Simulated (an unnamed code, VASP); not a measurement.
# CdS in VASP and in the unnamed code

```
Cd S
1.0
     3.01502    0.00000    0.00000
     0.00000    3.01502    0.00000
     0.00000    0.00000    3.01502
Cd S
1 1
Cartesian
  0.0000 0.0000 0.0000
  1.5075 1.5075 1.5075
```

Alike in both runs: task relaxation of cell and atoms; functional PBE; k mesh 14 × 14 × 14; occupations fermi-dirac, width 0.05 eV; no spin polarisation.

|  | VASP | unnamed code |
| --- | --- | --- |
| version | VASP 6.6.1 | unnamed code |
| potentials or method | VASP PAW PBE potentials, release 64 (Cd, S) | PAW with the unnamed code's default frozen-core files, scalar-relativistic |
| plane-wave cutoff (eV) | 600 | 420 |
| valence electrons in the cell | 18 | 26 |

The unnamed code gave:

- relaxed volume (Å³/atom): 19.83
- relaxed cell length with the largest relative difference (Å): 3.410

Question: Which values does VASP return?

Answer: Relaxed volume (Å³/atom): 19.90; relaxed cell length with the largest relative difference (Å): 3.414.

VASP's potentials hold 18 valence electrons a cell and the unnamed code's 26, so a difference there can come from the potentials and not from the codes.

Noted on VASP's run: the volume moved by over 15 %.

Time and hardware:

- unnamed code: 37 s of wall time on 1 thread of an Arm Neoverse V1, started by `dft run input.yaml --threads 1 --pin off --max-ram 2048MiB --backend cpu --events-out ev --progress --plain --runs-dir out`.

Each time is that of a single run on a shared host, so it is rough. The unnamed code's time covers its whole relaxation, of 10 steps. The unnamed code was a development build. These times show the scale of the cost.
